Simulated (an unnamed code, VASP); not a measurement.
**Si2W in VASP and in the unnamed code**

```xyz
9
Lattice="4.6798 0.0000 0.0000 -2.3399 4.0528 0.0000 0.0000 0.0000 6.2120" Properties=species:S:1:pos:R:3 pbc="T T T"
Si    2.3399    2.6388    3.1060
Si   -1.1153    3.3458    5.1766
Si    1.1153    3.3458    1.0353
Si    0.0000    1.4140    3.1060
Si    3.4552    0.7070    5.1766
Si    1.2246    0.7070    1.0353
W    -1.1699    2.0264    1.0353
W     1.1699    2.0264    5.1766
W     2.3399    0.0000    3.1060
```

Alike in both runs: task single point; functional LDA; k mesh 9 × 9 × 6; occupations gaussian, width 0.03 eV; no spin polarisation.

```csv
,VASP,unnamed code
version,VASP 6.6.1,unnamed code
potentials or method,"VASP PAW LDA potentials, release 64 (Si, W_sv), cutoff 520 eV","scalar-relativistic, plane waves, PAW"
valence electrons in the cell,66,66
```

|  | VASP | unnamed code | unnamed code less VASP |
| --- | --- | --- | --- |
| gap on the k mesh at the Fermi level (eV) | 0.14 | 0.14 | +0.006 |
| least direct gap on the mesh (eV) | 0.35 | 0.35 | +0.001 |
| pressure (GPa) | 5.9 | 5.2 | -0.73 |
| traceless stress, the component that is largest in VASP (GPa) | 18.18 | 18.01 | -0.167 |
| rms of the force components (eV/Å) | 0.641 | 0.635 | -0.0065 |

LDA's correlation is that of Perdew and Zunger in VASP and of Perdew and Wang (1992) in the unnamed code. Atom by atom the forces differ by 0.007 eV/Å (rms over components).

Neither program's run includes spin-orbit coupling.

How long it took:

- unnamed code: 10 s of wall time on 4 threads of an Arm Neoverse N1, started by `dft run input.yaml --threads 4 --pin off --max-ram 8192MiB --backend cpu --events-out ev --progress --plain --runs-dir out`.

Each run was timed once on a shared host, so it is rough. A time includes anything else that the run computed. The unnamed code was a development build.
